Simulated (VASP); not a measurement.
The system is TePt.

```
Pt Te
1.0
     4.77159    0.00000    0.00000
     0.00000    4.77159    0.00000
     0.00000    0.00000    5.94064
Pt Te
2 2
Direct
  0.00000 0.50000 0.00000
  0.50000 0.00000 0.50000
  0.00000 0.00000 0.25000
  0.00000 0.00000 0.75000
```

Base run:

| Item | Value |
| --- | --- |
| Program | VASP 6.6.1 |
| Functional | PBE |
| Potentials or basis | VASP PAW PBE potentials, release 64 (Pt, Te) |
| Cutoff | 500 eV |
| k mesh | 4 × 4 × 3 |
| Occupations | gaussian, width 0.05 eV |
| Spin | collinear spin |
| Starting moments | [0.07, 0.07, 0.02, 0.02] μB |
| Hubbard terms | Pt d U = 4.0 eV |

Its results: pressure -7.2 GPa; net moment 0.25 μB per cell.

Problem. The run is repeated on the same cell with these changes: spin from collinear spin to collinear spin, zero start; moments at the start from [0.07, 0.07, 0.02, 0.02] to [0.0, 0.0, 0.0, 0.0]. What comes out?

Solution. Pressure -7.2 GPa; net moment 0.00 μB per cell.

Caveats: the stress differs along the axes, from -12 to 2 GPa; the U is typed as a test and isn't derived for this compound; a moment this small can come from the mesh or the smearing (at least some runs).

Timing: of two timed runs behind this (PBE+U single point; inputs of 4 atoms), the shorter took 45 s of wall time and the longer 46 s, on one MPI rank of Intel Xeon 6975P-C (Granite Rapids). Launch command: `mpirun -np 1 vasp_std > vasp.out`. The hosts were shared, so the times are rough.
